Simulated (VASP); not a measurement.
# Ge in VASP: further runs, part 2 of 2

VASP 6.6.1. Earlier steps stand in the parts before.

## (4) Single point, r2SCAN

Contents of POSCAR:

```
Ge
1.0
    4.0581567079      0.0000000000      0.0000000000
   -2.0290783540      3.5144668016      0.0000000000
    0.0000000000      0.0000000000     22.5329916876
Ge
6
Direct
    0.3333333333      0.6666666667      0.3328452832
    0.6666666667      0.3333333333      0.3701445245
    0.6666666667      0.3333333333      0.4813503793
    0.3333333333      0.6666666667      0.5186496207
    0.3333333333      0.6666666667      0.6298554755
    0.6666666667      0.3333333333      0.6671547168
```

Contents of INCAR.step1:

```
SYSTEM = Ge
ALGO = Normal
DIPOL = 0.5 0.5 0.500
EDIFF = 1E-4
ENCUT = 520
GGA = PE
IDIPOL = 3
ISMEAR = 0
LASPH = .True.
LCHARG = .False.
LDIPOL = .True.
LREAL = .False.
LWAVE = .True.
NBANDS = 51
NELM = 100
PREC = Accurate
SIGMA = 0.1
```

Contents of INCAR.step2:

```
SYSTEM = Ge
ALGO = Normal
DIPOL = 0.5 0.5 0.500
EDIFF = 1E-6
ENCUT = 520
IDIPOL = 3
ISIF = 2
ISMEAR = 0
ISTART = 1
LASPH = .True.
LCHARG = .False.
LDIPOL = .True.
LMIXTAU = .True.
LREAL = .False.
LWAVE = .False.
METAGGA = R2SCAN
NBANDS = 51
NELM = 100
PREC = Accurate
SIGMA = 0.1
```

Contents of KPOINTS:

```
k-points
0
Gamma
  9 9 1
  0 0 0
```

Potentials or basis: VASP PAW PBE potentials, release 64 (Ge_d).

On the command line:

```bash
> cat potpaw_PBE.64/Ge_d/POTCAR > POTCAR
> cp INCAR.step1 INCAR
> mpirun -np 1 vasp_std > vasp.out
> cp INCAR.step2 INCAR
> mpirun -np 1 vasp_std > vasp.out
```

OUTCAR:

```text
SYSTEM = Ge
   EDIFF = 1E-6
   ENCUT = 520
   ISIF = 2
   ISMEAR = 0
   ISTART = 1
   LASPH = .True.
   LREAL = .False.
   METAGGA = R2SCAN
   NELM = 100
   PREC = Accurate

 ion  position               nearest neighbor table
   1  0.333  0.667  0.333-   2 2.49   2 2.49   2 2.49
   2  0.667  0.333  0.370-   1 2.49   1 2.49   1 2.49   3 2.51
   3  0.667  0.333  0.481-   4 2.49   4 2.49   4 2.49   2 2.51
   4  0.333  0.667  0.519-   3 2.49   3 2.49   3 2.49   5 2.51
   5  0.333  0.667  0.630-   6 2.49   6 2.49   6 2.49   4 2.51
   6  0.667  0.333  0.667-   5 2.49   5 2.49   5 2.49

  LATTYP: Found a hexagonal cell.
 ALAT       =     4.0581567079
 C/A-ratio  =     5.5525188674

  Lattice vectors:

 A1 = (   4.0581567079,   0.0000000000,   0.0000000000)
 A2 = (  -2.0290783540,   3.5144668016,   0.0000000000)
 A3 = (   0.0000000000,   0.0000000000,  22.5329916876)

Analysis of symmetry for initial positions (statically):
=====================================================================
 Subroutine PRICEL returns:
[... 177 lines left out ...]

 k-point     1 :       0.0000    0.0000    0.0000
  band No.  band energies     occupation
      1     -26.1155      2.00000
      2     -26.1155      2.00000
      3     -26.0659      2.00000
      4     -26.0550      2.00000
      5     -26.0514      2.00000
      6     -26.0513      2.00000
[... 637 lines left out ...]
     50       5.8468      0.00000
     51       6.1093      0.00000

------------------------ aborting loop because EDIFF is reached ----------------------------------------

 vacuum level on the upper side and lower side of the slab       (xc-potential included)         0.041         0.041

  FORCE on cell =-STRESS in cart. coord.  units (eV):
  Direction    XX          YY          ZZ          XY          YZ          ZX
  --------------------------------------------------------------------------------------
  -------------------------------------------------------------------------------------
  Total       -2.4837121     -2.4837121     -1.0070226      0.0000000      0.0000000      0.0000000
  in kB      -12.3823970    -12.3823970     -5.0204502      0.0000000      0.0000000      0.0000000
  external PRESSURE =      -9.9284147 kB  Pullay stress =       0.0000000 kB

 VOLUME and BASIS-vectors are now :
 -----------------------------------------------------------------------------
  energy-cutoff  :      520.00
  volume of cell :      321.37
      direct lattice vectors                 reciprocal lattice vectors
     4.058156708  0.000000000  0.000000000     0.246417295  0.142269092  0.000000000
    -2.029078354  3.514466802  0.000000000     0.000000000  0.284538184  0.000000000
     0.000000000  0.000000000 22.532991688     0.000000000  0.000000000  0.044379371

 POSITION                                       TOTAL-FORCE (eV/Angst)
 -----------------------------------------------------------------------------------
     -0.00000      2.34298      7.50000        -0.000000     -0.000000      0.393160
      2.02908      1.17149      8.34046        -0.000000      0.000000     -0.386271
      2.02908      1.17149     10.84626        -0.000000     -0.000000      0.223612
     -0.00000      2.34298     11.68673        -0.000000      0.000000     -0.223612
     -0.00000      2.34298     14.19253         0.000000     -0.000000      0.386271
      2.02908      1.17149     15.03299         0.000000      0.000000     -0.393160
 -----------------------------------------------------------------------------------
    total drift:                               -0.000000      0.000000      0.000000

  FREE ENERGIE OF THE ION-ELECTRON SYSTEM (eV)
  ---------------------------------------------------
  free  energy   TOTEN  =       -80.9040238581 eV

  energy  without entropy=      -80.8768164650  energy(sigma->0) =      -80.89042016

 vacuum level on the upper side and lower side of the slab         3.917         3.917
```

It took 15 min on 1 thread of Intel Xeon Platinum 8488C (Sapphire Rapids), shared host; peak memory 0.48 GiB.

What came out:

```
Free energy            : -80.9040 eV
Largest force          : 0.393 eV/Å
Band gap on the k mesh : zero (bands 42 and 43 overlap by 0.38 eV)
```

Forces in eV/Å, atoms in the order of the input:
```
Ge   0.000  0.000  0.393
Ge   0.000  0.000 -0.386
Ge   0.000  0.000  0.224
Ge   0.000  0.000 -0.224
Ge   0.000  0.000  0.386
Ge   0.000  0.000 -0.393
```

Caveat: the PAW data sets were made with another functional, which shifts forces and pressure a little.

## (5) Summary

| level | cell | smearing | gap on the mesh (eV) | largest force (eV/Å) |
| --- | --- | --- | --- | --- |
| PBE | a = 4.058, b = 4.058, c = 22.533 Å, angles 90.0, 90.0, 120.0°, 6 atoms | fermi-dirac 0.025 eV | none | 0.30 |
| PBE | a = 4.058, b = 4.058, c = 29.533 Å, angles 90.0, 90.0, 120.0°, 6 atoms | gaussian 0.1 eV | none | 0.31 |
| r2SCAN | a = 4.058, b = 4.058, c = 22.533 Å, angles 90.0, 90.0, 120.0°, 6 atoms | gaussian 0.1 eV | none | 0.39 |

Alike in all rows: task single point; potentials or basis VASP PAW PBE potentials, release 64 (Ge_d); no spin polarisation; k mesh 9 × 9 × 1; cutoff (eV) 520.

Caveats: the PAW data sets were made with another functional, which shifts forces and pressure a little (at least some runs).

Total energies depend on the potentials used, so only differences within one code and one set of settings carry meaning.
